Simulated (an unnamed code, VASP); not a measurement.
# One calculation of CdH2O2, two programs

Contents of INCAR:

```
SYSTEM = CdH2O2
ALGO     = Normal         ! electronic algorithm
EDIFF    = 1E-6           ! SCF threshold, eV
ENCUT    = 700            ! plane-wave cutoff, eV
GGA      = PS             ! functional
GGA_COMPAT= .False.      
ISIF     = 2              ! what is computed and relaxed
ISMEAR   = 0              ! smearing method
LASPH    = .True.         ! aspherical terms in the spheres
LCHARG   = .False.        ! write CHGCAR
LREAL    = .False.        ! projectors in reciprocal space
LWAVE    = .False.        ! write WAVECAR
NBANDS   = 25             ! bands
NELM     = 120            ! most SCF steps
PREC     = Accurate       ! precision mode
SIGMA    = 0.05           ! smearing width, eV
```

Contents of KPOINTS:

```
k-points
0
Gamma
  9 9 6
  0 0 0
```

File POSCAR:

```
CdH2O2
1.0
    3.4627930753      0.0000000000      0.0000000000
   -1.7313965376      2.9988667712      0.0000000000
    0.0000000000      0.0000000000      4.7822686687
Cd H O
1 2 2
Direct
    0.0000000000      0.0000000000      0.0000000000
    0.6666666667      0.3333333333      0.5509607200
    0.3333333333      0.6666666667      0.4490392800
    0.6666666667      0.3333333333      0.7593720000
    0.3333333333      0.6666666667      0.2406280000
```

Input for the unnamed code:

```yaml
crystal:
  lattice:
    - [3.4627930753, 0.0, 0.0]
    - [-1.7313965376, 2.9988667712, 0.0]
    - [0.0, 0.0, 4.7822686687]
  atoms:
    - { symbol: Cd, position: [0.0, 0.0, 0.0] }
    - { symbol: H, position: [0.6666666667, 0.3333333333, 0.55096072] }
    - { symbol: H, position: [0.3333333333, 0.6666666667, 0.44903928] }
    - { symbol: O, position: [0.6666666667, 0.3333333333, 0.759372] }
    - { symbol: O, position: [0.3333333333, 0.6666666667, 0.240628] }
basis:
  ecutwfc: 420
kpoints:
  mp_grid: { grid: [9, 9, 6] }
hamiltonian:
  xc: pbesol
scf:
  occupations: { method: gaussian, width: 0.05 }
output:
  forces: true
  stress: true
  eigenvalues: true
```

Change from the starting cell: strain -0.015 along x and y, +0.030 along z, atoms carried along.

Alike in both runs: task single point; functional PBEsol; k mesh 9 × 9 × 6; occupations gaussian, width 0.05 eV; no spin polarisation.

```csv
,VASP,unnamed code
version,VASP 6.6.1,unnamed code
potentials or method,"VASP PAW PBE potentials, release 64 (Cd_sv_GW, H, O)","scalar-relativistic, plane waves, PAW"
plane-wave cutoff (eV),700,420
valence electrons in the cell,34,34
```

```tsv
	VASP	unnamed code	unnamed code less VASP
gap on the k mesh at the Fermi level (eV)	1.58	1.58	+0.002
least direct gap on the mesh (eV)	1.85	1.85	+0.001
pressure (GPa)	-2.5	-2.4	+0.05
traceless stress, the component that is largest in VASP (GPa)	-5.06	-5.51	-0.449
rms of the force components (eV/Å)	0.319	0.368	+0.0490
```

VASP's potentials were made for PBE, not for PBEsol. Atom by atom the forces differ by 0.049 eV/Å (rms over components).
